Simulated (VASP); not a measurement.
Wanted: the native input for a VASP 6.6.1 run.

| Property | Result |
| --- | --- |
| Task | single point |
| Functional | PBE |
| Potentials or basis | VASP PAW PBE potentials, release 64 (Hf_pv, O, Al) |
| Cutoff | 520 eV |
| k mesh | 1 × 1 × 1 |
| Occupations | fermi-dirac, width 0.01 eV |
| Spin | collinear spin |
| Starting moments | [0.0, 0.13, 0.0, 0.02, 0.01, 0.02, 0.02, 0.0, 0.0, 0.0, 0.01, 0.04, 0.03, 0.01, 0.01, 0.0, 0.01, 0.0, 0.0, 0.04, 0.0, 0.01, 0.0, 0.0, 0.03] μB |
| Fixed moment | 1 μB |
| Dipole correction | no |
| Further INCAR settings | ALGO = Normal; EDIFF = 1e-06; NBANDS = 112 |

The structure of Hf8AlO16 (a cell with a defect) lies in POSCAR:

```
Hf8AlO16
1.0
    0.0000000000      5.0697034800      5.1017273300
    5.2943205200      0.0000000000      5.1017273300
    5.2943205200      5.0697034800      0.0000000000
Hf O Al
8 16 1
Direct
    0.2499297947      0.0224663168      0.0067271758
    0.7542016108      0.5046973955      0.5412185433
    0.2950826465      0.4259341433      0.9426065865
    0.7744492812      0.9715824710      0.4923062281
    0.2429543715     -0.0221617219      0.5133111995
    0.7159469175      0.5245245383      0.0295316078
    0.2617308145      0.4514000353      0.5125541053
    0.7293404021      1.0178595172      0.9477081229
    0.0210499683      0.3161000861      0.0611359686
    0.5533063500      0.8401888013      0.5422370754
    0.3969737756      0.5804715564      0.5936258145
    0.9024879892      0.9841248576      0.1361100677
    0.1128042164      0.3885927967      0.3327895409
    0.6097286314      0.8757092093      0.8554394506
    0.3228673002      0.6632393360      0.1281816451
    0.8430114563      0.1523721659      0.6063658752
    0.1110873184      0.8731501081      0.3992706415
    0.6208919552      0.3567573248      0.9033026267
    0.4033150594      0.0702044737      0.1610742736
    0.8999621081      0.5664493589      0.6890646886
    0.1970592228      0.1441151893      0.7044419707
    0.7484855211      0.6663690381      0.2039160950
    0.0769543080      0.7668941906      0.8723566215
    0.5803859288      0.2888516782      0.3432820641
    1.0380998816      0.6954527319      0.1673480624
```

The input as run:

INCAR

```
SYSTEM = Hf8AlO16
ALGO = Normal
EDIFF = 1E-6
ENCUT = 520
GGA = PE
GGA_COMPAT = .False.
ISIF = 2
ISMEAR = -1
ISPIN = 2
LASPH = .True.
LCHARG = .False.
LMAXMIX = 4
LORBIT = 11
LREAL = .False.
LWAVE = .False.
MAGMOM = 0 0.13 0 0.02 0.01 0.02 0.02 0 0 0 0.01 0.04 0.03 0.01 0.01 0 0.01 0 0 0.04 0 0.01 0 0 0.03
NBANDS = 112
NELM = 200
NUPDOWN = 1.0
PREC = Accurate
SIGMA = 0.01
```

KPOINTS

```
k-points
0
Gamma
  1 1 1
  0 0 0
```

Potentials or basis: VASP PAW PBE potentials, release 64 (Hf_pv, O, Al).

Run with:

```sh
$ cat potpaw_PBE.64/Hf_pv/POTCAR potpaw_PBE.64/O/POTCAR potpaw_PBE.64/Al/POTCAR > POTCAR
$ mpirun -np 1 vasp_gam > vasp.out
```

It gave:

The pressure is 8.0 GPa and the largest force is 0.125 eV/Å. The net moment is 1.00 μB per cell and the site moments are Hf +0.00, +0.28, +0.04, +0.01 (each value once); O +0.00, +0.01, +0.03, -0.00 (each value once); Al +0.06 μB. The valence electrons inside the program's atomic spheres are Hf 8.47, 8.43, 8.60, 8.42, 8.27, 8.32, 8.58 (each value once); O 5.12, 5.13, 5.11, 5.07, 5.10, 5.14, 5.09 (each value once); Al 0.83.

Caveat: the k points lie up to 1.06 Å⁻¹ apart, too coarse for converged energies, forces and pressures; the total moment is fixed, so each spin has its own Fermi level and the state may be an excited one.

Run time: 5 min on 1 thread of Intel Xeon 8481C (shared host), peak memory 0.53 GiB.
